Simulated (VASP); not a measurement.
# Zr3SiC (an interface model) in VASP: a series of runs

Runs on Zr3SiC (an interface model). Level: PBE+D4. Tasks: single point, relaxation of the atoms.

Program: VASP 6.6.1. These are calculated values, not measurements. Logs are shortened: lines on timing, memory, paths and dates and some standing lists are left out, and cuts for length are marked.

## 1. The cell of the first run

The cell holds layers of an interface, 5 atoms: a = 3.118 Å, b = 3.118 Å, c = 22.049 Å, α = 90.00°, β = 90.00°, γ = 120.00°.

## 2. Single point, PBE+D4

File INCAR:

```
SYSTEM = Zr3SiC
ALGO = Normal
DIPOL = 0.5 0.5 0.528
EDIFF = 1E-6
ENCUT = 520
GGA = PE
GGA_COMPAT = .False.
IDIPOL = 3
ISIF = 2
ISMEAR = 1
IVDW = 13
LASPH = .True.
LCHARG = .False.
LDIPOL = .True.
LREAL = .False.
LWAVE = .False.
NBANDS = 30
NELM = 120
NELMDL = -8
PREC = Accurate
SIGMA = 0.1
```

File KPOINTS:

```
k-points
0
Gamma
  8 8 1
  0 0 0
```

File POSCAR:

```
Zr3SiC
1.0
    3.1177677405      0.0000000000      0.0000000000
   -1.5588838702      2.7000660663      0.0000000000
    0.0000000000      0.0000000000     22.0489431655
Zr Si C
3 1 1
Direct
    0.3333333333      0.6666666667      0.3174755337
    0.6666666667      0.3333333333      0.4313516241
    0.3333333333      0.6666666667      0.5585417587
    1.0000000000      0.0000000000      0.6620853822
    0.3333333333      0.6666666667      0.6686566982
```

Potentials or basis: VASP PAW PBE potentials, release 64 (Zr_sv, Si, C).

On the command line:

```bash
> cat potpaw_PBE.64/Zr_sv/POTCAR potpaw_PBE.64/Si/POTCAR potpaw_PBE.64/C/POTCAR > POTCAR
> mpirun -np 1 vasp_std > vasp.out
```

OUTCAR:

```text
SYSTEM = Zr3SiC
   EDIFF = 1E-6
   ENCUT = 520
   GGA = PE
   ISIF = 2
   ISMEAR = 1
   IVDW = 13
   LASPH = .True.
   LREAL = .False.
   NELM = 120
   NELMDL = -8
   PREC = Accurate

 ion  position               nearest neighbor table
   1  0.333  0.667  0.317-   2 3.09   2 3.09   2 3.09
   2  0.667  0.333  0.431-   1 3.09   1 3.09   1 3.09   3 3.33   3 3.33   3 3.33
   3  0.333  0.667  0.559-   5 2.43   4 2.91   4 2.91   4 2.91   2 3.33   2 3.33   2 3.33
   4  0.000  0.000  0.662-   5 1.81   5 1.81   5 1.81   3 2.91   3 2.91   3 2.91
   5  0.333  0.667  0.669-   4 1.81   4 1.81   4 1.81   3 2.43

  LATTYP: Found a hexagonal cell.
 ALAT       =     3.1177677405
 C/A-ratio  =     7.0720287721

  Lattice vectors:

 A1 = (   3.1177677405,   0.0000000000,   0.0000000000)
 A2 = (  -1.5588838702,   2.7000660663,   0.0000000000)
 A3 = (   0.0000000000,   0.0000000000,  22.0489431655)

Analysis of symmetry for initial positions (statically):
=====================================================================
 Subroutine PRICEL returns:
 Original cell was already a primitive cell.

 Routine SETGRP: Setting up the symmetry group for a
 hexagonal supercell.

 Subroutine GETGRP returns: Found  6 space group operations
 (whereof  6 operations were pure point group operations)
 out of a pool of 24 trial point group operations.

The static configuration has the point symmetry C_3v.

Analysis of symmetry for dynamics (positions and initial velocities):
=====================================================================
 Subroutine PRICEL returns:
 Original cell was already a primitive cell.

 Routine SETGRP: Setting up the symmetry group for a
 hexagonal supercell.

 Subroutine GETGRP returns: Found  6 space group operations
 (whereof  6 operations were pure point group operations)
 out of a pool of 24 trial point group operations.

The dynamic configuration has the point symmetry C_3v.

 Subroutine INISYM returns: Found  6 space group operations
 (whereof  6 operations are pure point group operations),
 and found     1 'primitive' translations

----------------------------------------------------------------------------------------

                                     Primitive cell

  volume of cell :     185.6119

  direct lattice vectors                    reciprocal lattice vectors
     3.117767741  0.000000000  0.000000000     0.320742301  0.185180654  0.000000000
    -1.558883870  2.700066066  0.000000000     0.000000000  0.370361308  0.000000000
[... 86 lines left out ...]
   PSTRESS=    0.0 pullay stress
   NELECT =      44.0000    total number of electrons
   NUPDOWN=      -1.0000    fix difference up-down
   EMIN   =  10.00;   EMAX   =-10.00  energy-range for DOS
   EFERMI =   0.00;   METHOD = LEGACY
   ISMEAR =     1;   SIGMA  =   0.10  broadening in eV -4-tet -1-fermi 0-gaus
   EFERMI_NEDOS =   21; number of points for ismear=-14 and -15
   IALGO  =     38    algorithm
   IMIX   =      4    mixing-type and parameters
     AMIX     =   0.40;   BMIX     =  1.00
     AMIX_MAG =   1.60;   BMIX_MAG =  1.00
  volume/ion in A,a.u.               =      37.12       250.51
  Fermi-wavevector in a.u.,A,eV,Ry     =   1.013189  1.914649 13.967084  1.026552
  Thomas-Fermi vector in A             =   2.146343
   LORBIT       =      0    0 simple, 1 ext, 2 COOP (PROOUT), +10 PAW based schemes
   GGA     = PE    functional components
   LHFCALC =     F    Hartree Fock is set to
   AEXX    =    0.0000 exact exchange contribution
   IVDW    =    13    specifies the selected vdW correction
   LEPSILON=     F    determine dielectric tensor
   LRPA    =     F    only Hartree local field effects (RPA)
 non-spin polarized calculation
 Methfessel and Paxton  Order N= 1 SIGMA  =   0.10
  energy-cutoff  :      520.00
  volume of cell :      185.61
 maximum number of plane-waves:      5028
 NGX is ok and might be reduce to    24
   NGX = 11   NGY = 11   NGZ = 81

 dipolmoment           0.000000      0.000000     -0.027817 electrons x Angstroem

 number of electron      44.0000000 magnetization

 dipolmoment           0.000000      0.000000      0.024110 electrons x Angstroem

 Free energy of the ion-electron system (eV)
  ---------------------------------------------------
  ext. energy  EPLUGINS =         0.00000000
  ---------------------------------------------------
  free energy    TOTEN  =       -39.08418475 eV

  energy without entropy =      -39.08060203  energy(sigma->0) =      -39.08299051

 E-fermi :   2.1109     XC(G=0):  -6.0423

 val. band max:        2.0946933087   @ k =   0.3750   0.2500   0.0000
 cond. band min:       2.1347046261   @ k =   0.3750  -0.0000   0.0000
 fundamental gap:      0.0400113175
 Fermi energy:         2.1109478109

 k-point     1 :       0.0000    0.0000    0.0000
  band No.  band energies     occupation
      1     -46.6619      2.00000
      2     -46.3542      2.00000
      3     -46.3106      2.00000
      4     -24.9902      2.00000
      5     -24.5662      2.00000
      6     -24.1790      2.00000
[... 319 lines left out ...]
     29       5.8516      0.00000
     30       6.6378      0.00000

------------------------ aborting loop because EDIFF is reached ----------------------------------------

 vacuum level on the upper side and lower side of the slab       (xc-potential included)        -0.029        -0.602

  DFT-D4 for vdW energy calculation

  Edisp (eV):   -0.98380

  FORCE on cell =-STRESS in cart. coord.  units (eV):
  Direction    XX          YY          ZZ          XY          YZ          ZX
  --------------------------------------------------------------------------------------
  -------------------------------------------------------------------------------------
  Total       2.41099     2.41099    -0.08689     0.00000     0.00000     0.00000
  in kB      20.81136    20.81136    -0.75004     0.00000     0.00000     0.00000
  external pressure =       13.62 kB  Pullay stress =        0.00 kB

 VOLUME and BASIS-vectors are now :
 -----------------------------------------------------------------------------
  energy-cutoff  :      520.00
  volume of cell :      185.61
      direct lattice vectors                 reciprocal lattice vectors
     3.117767741  0.000000000  0.000000000     0.320742301  0.185180654  0.000000000
    -1.558883870  2.700066066  0.000000000     0.000000000  0.370361308  0.000000000
     0.000000000  0.000000000 22.048943165     0.000000000  0.000000000  0.045353648

 POSITION                                       TOTAL-FORCE (eV/Angst)
 -----------------------------------------------------------------------------------
     -0.00000      1.80004      7.00000         0.000000     -0.000000     -0.025321
      1.55888      0.90002      9.51085         0.000000     -0.000000      0.039880
     -0.00000      1.80004     12.31526         0.000000     -0.000000      0.010950
      0.00000      0.00000     14.59828         0.000000      0.000000     -0.022895
     -0.00000      1.80004     14.74317        -0.000000     -0.000000     -0.002615
 -----------------------------------------------------------------------------------
    total drift:                                0.000000     -0.000000     -0.000020

  FREE ENERGIE OF THE ION-ELECTRON SYSTEM (eV)
  ---------------------------------------------------
  free  energy   TOTEN  =       -40.0679856288 eV

  energy  without entropy=      -40.0644029075  energy(sigma->0) =      -40.06679139

 vacuum level on the upper side and lower side of the slab         6.421         5.840
```

stdout:

```text
POSCAR found type information on POSCAR ZrSiC
 POSCAR found :  3 types and       5 ions
 scaLAPACK will be used
 LDA part: xc-table for (Slater+PW92), standard interpolation
 POSCAR, INCAR and KPOINTS ok, starting setup
 FFT: planning ... GRIDC
 FFT: planning ... GRID_SOFT
 FFT: planning ... GRID
 WAVECAR not read
 entering main loop
```

Wall time 3.3 min (1 thread of AMD EPYC 7R13, shared host); peak memory 0.32 GiB.

What came out:

```yaml
Free_energy: -40.0680 eV
Largest_force: 0.040 eV/Å
Band_gap_on_the_k_mesh: zero (bands 22 and 23 overlap by 0.94 eV)
Dispersion_energy_per_atom: -0.197 eV
```

Forces on the atoms (eV/Å):
```
Zr   0.000  0.000 -0.025
Zr   0.000  0.000  0.040
Zr   0.000  0.000  0.011
Si   0.000  0.000 -0.023
C    0.000  0.000 -0.003
```

Levels at points of the mesh, in eV from the Fermi level:
```
           k point  band 18  band 19  band 20  band 21  band 22  band 23  band 24  band 25  band 26  band 27
(0.00, 0.00, 0.00)    -2.45    -2.45    -0.42     0.14     0.84     1.04     1.04     1.21     1.21     1.47
(0.50, 0.00, 0.00)    -2.54    -1.94    -1.82    -1.24    -0.25     0.64     1.31     1.52     2.05     2.82
```

## 3. Single point, PBE+D4

File INCAR:

```
ALGO = Normal
DIPOL = 0.5 0.5 0.528
EDIFF = 1E-6
ENCUT = 520
GGA = PE
GGA_COMPAT = F
IDIPOL = 3
ISIF = 2
ISMEAR = 1
IVDW = 13
LASPH = T
LCHARG = F
LDIPOL = T
LREAL = F
LWAVE = F
NBANDS = 30
NELM = 120
NELMDL = -8
PREC = Accurate
SIGMA = 0.1
```

File KPOINTS:

```
k-points
0
Gamma
  12 12 1
```

File POSCAR:

```
Zr3SiC
1.0
    3.1177677405      0.0000000000      0.0000000000
   -1.5588838702      2.7000660664      0.0000000000
    0.0000000000      0.0000000000     22.0489431655
Zr Si C
3 1 1
Direct
    0.3333333333      0.6666666667      0.3174755337
    0.6666666667      0.3333333333      0.4315610991
    0.3333333333      0.6666666667      0.5594598476
    1.0000000000      0.0000000000      0.6628425844
    0.3333333333      0.6666666667      0.6694077906
```

Potentials or basis: VASP PAW PBE potentials, release 64 (Zr_sv, Si, C).

On the command line:

```bash
> cat potpaw_PBE.64/Zr_sv/POTCAR potpaw_PBE.64/Si/POTCAR potpaw_PBE.64/C/POTCAR > POTCAR
> mpirun -np 1 vasp_std > vasp.out
```

Wall time 6.7 min (1 thread of AMD EPYC 7R13, shared host); peak memory 0.35 GiB.

Results (log left out):

```yaml
Free_energy: -40.0825 eV
Largest_force: 0.006 eV/Å
Band_gap_on_the_k_mesh: zero (bands 22 and 23 overlap by 1.14 eV)
Dispersion_energy_per_atom: -0.196 eV
```

Forces in eV/Å, atoms in the order of the input:
```
Zr   0.000  0.000 -0.003
Zr   0.000  0.000 -0.002
Zr   0.000  0.000 -0.005
Si   0.000  0.000  0.004
C    0.000  0.000  0.006
```

Levels at points of the mesh, in eV from the Fermi level:
```
           k point  band 19  band 20  band 21  band 22  band 23  band 24  band 25  band 26
(0.00, 0.00, 0.00)    -2.48    -0.47     0.12     0.81     1.01     1.01     1.17     1.17
(0.50, 0.00, 0.00)    -1.97    -1.86    -1.28    -0.29     0.61     1.28     1.51     2.02
```

## 4. Relaxation of the atoms, PBE+D4

File INCAR:

```
PREC = Accurate ; ENCUT = 520
EDIFF = 1E-7 ; ISMEAR = 1
SIGMA = 0.1 ; LREAL = F
LASPH = T ; NELM = 120
ALGO = Normal ; ISIF = 2
LWAVE = F ; LCHARG = F
LDIPOL = T ; IDIPOL = 3
DIPOL = 0.5 0.5 0.534 ; GGA = PE
IVDW = 13 ; IBRION = 2
NSW = 80 ; EDIFFG = -0.08
GGA_COMPAT = F ; NELMIN = 4
NELMDL = -8
```

File KPOINTS:

```
regular mesh
0
Gamma
  8 8 1
```

File POSCAR:

```
Zr3SiC
1.0
    3.1177677391      0.0000000000      0.0000000000
   -1.5588838695      2.7000660675      0.0000000000
    0.0000000000      0.0000000000     22.0489431655
Zr Si C
3 1 1
Selective dynamics
Direct
    0.3333330000      0.6666670000      0.3174755337  F F F
    0.6666670000      0.3333330000      0.4342372109  T T T
    0.3333330000      0.6666670000      0.5509988880  T T T
    1.0000000000      0.0000000000      0.6825244663  T T T
    0.3333330000      0.6666670000      0.6825244663  T T T
```

Potentials or basis: VASP PAW PBE potentials, release 64 (Zr_sv, Si, C).

On the command line:

```bash
> cat potpaw_PBE.64/Zr_sv/POTCAR potpaw_PBE.64/Si/POTCAR potpaw_PBE.64/C/POTCAR > POTCAR
> mpirun -np 1 vasp_std > vasp.out
```

OUTCAR:

```text
PREC = Accurate
   ENCUT = 520
   EDIFF = 1E-7
   ISMEAR = 1
   LREAL = F
   LASPH = T
   NELM = 120
   ISIF = 2
   GGA = PE
   IVDW = 13
   IBRION = 2
   NSW = 80
   EDIFFG = -0.08
   NELMIN = 4
   NELMDL = -8

 ion  position               nearest neighbor table
   1  0.333  0.667  0.317-   2 3.14   2 3.14   2 3.14
   2  0.667  0.333  0.434-   3 3.14   3 3.14   1 3.14   1 3.14   3 3.14   1 3.14
   3  0.333  0.667  0.551-   5 2.90   2 3.14   2 3.14   2 3.14   4 3.41   4 3.41   4 3.41
   4  0.000  0.000  0.683-   5 1.80   5 1.80   5 1.80   3 3.41   3 3.41   3 3.41
   5  0.333  0.667  0.683-   4 1.80   4 1.80   4 1.80   3 2.90

  LATTYP: Found a hexagonal cell.
 ALAT       =     3.1177677391
 C/A-ratio  =     7.0720287753

  Lattice vectors:

 A1 = (   3.1177677391,   0.0000000000,   0.0000000000)
[... 416 lines left out ...]

 E-fermi :   2.1202     XC(G=0):  -6.0449

 val. band max:        2.1057776888   @ k =   0.2500   0.0000   0.0000
 cond. band min:       2.1314921286   @ k =   0.3750   0.0000   0.0000
 fundamental gap:      0.0257144398
 Fermi energy:         2.1202272804

 k-point     1 :       0.0000    0.0000    0.0000
  band No.  band energies     occupation
      1     -46.6563      2.00000
      2     -46.3581      2.00000
      3     -46.3153      2.00000
      4     -24.9700      2.00000
      5     -24.5648      2.00000
      6     -24.1753      2.00000
[... 279 lines left out ...]
     25       2.5416     -0.00000
     26       2.7972     -0.00000

------------------------ aborting loop because EDIFF is reached ----------------------------------------

 vacuum level on the upper side and lower side of the slab       (xc-potential included)         0.243        -0.501

  DFT-D4 for vdW energy calculation

  Edisp (eV):   -0.98096

  FORCE on cell =-STRESS in cart. coord.  units (eV):
  Direction    XX          YY          ZZ          XY          YZ          ZX
  --------------------------------------------------------------------------------------
  -------------------------------------------------------------------------------------
  Total       2.17482     2.17482    -0.56669     0.00000     0.00000    -0.00000
  in kB      18.77271    18.77271    -4.89159     0.00000     0.00000    -0.00000
  external pressure =       10.88 kB  Pullay stress =        0.00 kB
[... 20 lines left out ...]
  FREE ENERGIE OF THE ION-ELECTRON SYSTEM (eV)
  ---------------------------------------------------
  free  energy   TOTEN  =       -40.0663032151 eV

  energy  without entropy=      -40.0626497141  energy(sigma->0) =      -40.06508538

 reached required accuracy - stopping structural energy minimisation

 vacuum level on the upper side and lower side of the slab         6.672         5.905
```

CONTCAR:

```text
Zr3SiC
   1.00000000000000
     3.1177677391000000    0.0000000000000000    0.0000000000000000
    -1.5588838695000000    2.7000660674999999    0.0000000000000000
     0.0000000000000000    0.0000000000000000   22.0489431654999990
  Zr              Si              C
     3     1     1
Selective dynamics
Direct
     0.3333330000000032    0.6666669999999968    0.3174755336999979   F   F   F
     0.6666669999999968    0.3333330000000032    0.4323954676882927   T   T   T
     0.3333330000000032    0.6666669999999968    0.5600282844527017   T   T   T
     1.0000000000000000    0.0000000000000000    0.6642515345017638   T   T   T
     0.3333330000000032    0.6666669999999968    0.6706965521078206   T   T   T

  0.00000000E+00  0.00000000E+00  0.00000000E+00
  0.00000000E+00  0.00000000E+00  0.00000000E+00
  0.00000000E+00  0.00000000E+00  0.00000000E+00
  0.00000000E+00  0.00000000E+00  0.00000000E+00
  0.00000000E+00  0.00000000E+00  0.00000000E+00
```

Wall time 30 min (1 thread of AMD EPYC 7R13, shared host); peak memory 0.33 GiB.

What came out:

```
Free energy                : -40.0663 eV
Energy gained by relaxing  : 110.3 meV/atom
Ionic steps                : 15
Band gap on the k mesh     : zero (bands 22 and 23 overlap by 0.87 eV)
Dispersion energy per atom : -0.196 eV
```

Step by step:
| step | energy change (eV) | largest force on free atoms (eV/Å) | pressure (GPa) |
| --- | --- | --- | --- |
| 1 | 0.0000 | 1.5014 | -0.09 |
| 2 | -0.1788 | 1.2897 | -0.28 |
| 3 | -0.4226 | 0.8555 | -0.02 |
| 4 | -0.4915 | 0.4894 | 0.31 |
| 5 | -0.5065 | 0.3919 | 0.66 |
| 6 | -0.5067 | 0.3933 | 0.61 |
| 7 | -0.5252 | 0.1758 | 0.46 |
| 8 | -0.5278 | 0.2260 | 0.39 |
| 9 | -0.5317 | 0.1152 | 0.41 |
| 10 | -0.5327 | 0.1335 | 0.42 |
| 11 | -0.5354 | 0.0890 | 0.51 |
| 12 | -0.5397 | 0.1945 | 0.80 |
| 13 | -0.5418 | 0.1679 | 0.83 |
| 14 | -0.5467 | 0.0893 | 0.91 |
| 15 | -0.5517 | 0.0797 | 1.09 |

Final structure:
```yaml
crystal:
  lattice:
    - [3.11777, 0.00000, 0.00000]
    - [-1.55888, 2.70007, 0.00000]
    - [0.00000, 0.00000, 22.04894]
  atoms:
    - { symbol: Zr, position: [0.33333, 0.66667, 0.31748] }
    - { symbol: Zr, position: [0.66667, 0.33333, 0.43240] }
    - { symbol: Zr, position: [0.33333, 0.66667, 0.56003] }
    - { symbol: Si, position: [0.00000, 0.00000, 0.66425] }
    - { symbol: C, position: [0.33333, 0.66667, 0.67070] }
```

Levels at points of the mesh, in eV from the Fermi level:
```
           k point  band 20  band 21  band 22  band 23  band 24  band 25
(0.00, 0.00, 0.00)    -0.42     0.13     0.77     1.07     1.07     1.22
(0.50, 0.00, 0.00)    -1.81    -1.24    -0.27     0.64     1.29     1.56
```

## 5. Summary

| task | cell | k mesh | atoms held fixed (from 0) | gap on the mesh (eV) | largest force (eV/Å) |
| --- | --- | --- | --- | --- | --- |
| single point | a = 3.118, b = 3.118, c = 22.049 Å, angles 90.0, 90.0, 120.0°, 5 atoms, atomic positions A | 8 × 8 × 1 | - | none | 0.04 |
| single point | a = 3.118, b = 3.118, c = 22.049 Å, angles 90.0, 90.0, 120.0°, 5 atoms, atomic positions B | 12 × 12 × 1 | - | none | 0.01 |
| relaxation of the atoms | atoms relaxed from a = 3.118, b = 3.118, c = 22.049 Å, angles 90.0, 90.0, 120.0°, 5 atoms, atomic positions C | 8 × 8 × 1 | [0] | none | - |

Alike in all rows: level PBE+D4; potentials or basis VASP PAW PBE potentials, release 64 (Zr_sv, Si, C); no spin polarisation; cutoff (eV) 520; smearing methfessel-paxton 0.1 eV.

Absolute energies hang on the potentials; compare differences alone.

The gap in the log of VASP goes by the Fermi energy; the results here count the filled bands.